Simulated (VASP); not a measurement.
Write the native input for VASP 6.6.1 that does the following.

```
Task                   : single point
Functional             : PBE
Potentials or basis    : VASP PAW PBE potentials, release 64 (Zr_sv, Te, Pd)
Cutoff                 : 500 eV
k mesh                 : 3 × 3 × 3
Occupations            : gaussian, width 0.2 eV
Spin                   : no spin polarisation
Dipole correction      : no
Further INCAR settings : ALGO = Normal; EDIFF = 1e-06; NBANDS = 28
```

The structure of ZrTe3Pd lies in POSCAR:

```
ZrTe3Pd
1.0
    5.2116117141      0.0000000000      0.0000000000
    0.0000000000      5.2116117141      0.0000000000
    0.0000000000      0.0000000000      5.2254676964
Zr Te Pd
1 3 1
Direct
    0.5000000000      0.5000000000      0.5000000000
    0.0000000000      0.5000000000      0.0000000000
    0.5000000000      0.0000000000      0.0000000000
    0.0000000000      0.0000000000      0.5000000000
    0.0000000000      0.0000000000      0.0000000000
```

The cell was generated, and may not be a known phase.

The input as run:

INCAR

```
  PREC = Accurate
  ENCUT = 500
  EDIFF = 1E-6
  ISMEAR = 0
  SIGMA = 0.2
  LREAL = False
  LASPH = True
  NELM = 120
  ALGO = Normal
  ISIF = 2
  LWAVE = False
  LCHARG = True
  GGA = PE
  LELF = True
  LVHAR = True
  NBANDS = 28
  GGA_COMPAT = False
```

KPOINTS

```
Automatic mesh
0
Gamma
  3 3 3
```

Potentials or basis: VASP PAW PBE potentials, release 64 (Zr_sv, Te, Pd).

The run is started by

```bash
$ cat potpaw_PBE.64/Zr_sv/POTCAR potpaw_PBE.64/Te/POTCAR potpaw_PBE.64/Pd/POTCAR > POTCAR
$ mpirun -np 1 vasp_std > vasp.out
```

It gave:

```yaml
Pressure: -0.2 GPa
Band_gap_on_the_k_mesh: zero (bands 20 and 21 overlap by 0.66 eV)
```

Caveat: the k points lie up to 0.40 Å⁻¹ apart, too coarse for converged energies and pressures of a metal; spin-orbit coupling is left out, which moves the levels of the heavy elements.

It took 46 s on 1 thread of Intel Xeon 8481C, on a shared host, peak memory 0.25 GiB.
